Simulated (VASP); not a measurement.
A run of VASP 6.6.1 is set up as follows.

Contents of POSCAR:

```
SnTeSe
1.0
    3.9915427638      0.0000000000      0.0000000000
   -1.9957713819      3.4567774338      0.0000000000
    0.0000000000      0.0000000000     30.3372957568
Sn Se Te
1 1 1
Direct
    0.0000000000      0.0000000000      0.2992540729
    0.3333333333      0.6666666667      0.3499058274
    0.6666666667      0.3333333333      0.2408337305
```

INCAR.step1

```
SYSTEM = SnTeSe
PREC = Accurate ; ENCUT = 520
EDIFF = 1E-5 ; ISMEAR = -1
SIGMA = 0.02 ; LREAL = .FALSE.
LASPH = .TRUE. ; NELM = 60
ALGO = Normal ; ISIF = 2
LWAVE = .TRUE. ; LCHARG = .FALSE.
LDIPOL = .TRUE. ; IDIPOL = 3
DIPOL = 0.5 0.5 0.297 ; NBANDS = 20
GGA = PE
```

File INCAR.step2:

```
SYSTEM = SnTeSe
PREC = Accurate ; ENCUT = 520
EDIFF = 1E-7 ; ISMEAR = -1
SIGMA = 0.02 ; LREAL = .FALSE.
LASPH = .TRUE. ; NELM = 60
ALGO = Normal ; ISIF = 2
LWAVE = .FALSE. ; LCHARG = .FALSE.
LDIPOL = .TRUE. ; IDIPOL = 3
DIPOL = 0.5 0.5 0.297 ; GGA = PE
LHFCALC = .TRUE. ; HFSCREEN = 0.2079
PRECFOCK = Normal ; NBANDS = 20
ISTART = 1
```

The input KPOINTS:

```
regular mesh
0
G
  6 6 1
  0 0 0
```

Potentials or basis: VASP PAW PBE potentials, release 64 (Sn_d, Se, Te).

The run is started by

```sh
$ cat potpaw_PBE.64/Sn_d/POTCAR potpaw_PBE.64/Se/POTCAR potpaw_PBE.64/Te/POTCAR > POTCAR
$ cp INCAR.step1 INCAR
$ mpirun -np 1 vasp_std > vasp.out
$ cp INCAR.step2 INCAR
$ mpirun -np 1 vasp_std > vasp.out
```

(1) Predict the band gap on the k mesh.

(2) Estimate the largest force.

Results:

(1) 0.42 eV (least direct gap 1.08 eV).

(2) 0.217 eV/Å.

Caveat: the PAW data sets were made with another functional, which shifts forces and pressure a little; spin-orbit coupling is left out, which moves the levels of the heavy elements.

Time and hardware: the HSE06 single point behind this (3 atoms in its input) took 36 min of wall time on one MPI rank of Intel Xeon Platinum 8559C (Emerald Rapids). The host was shared with other jobs, which can slow a run.
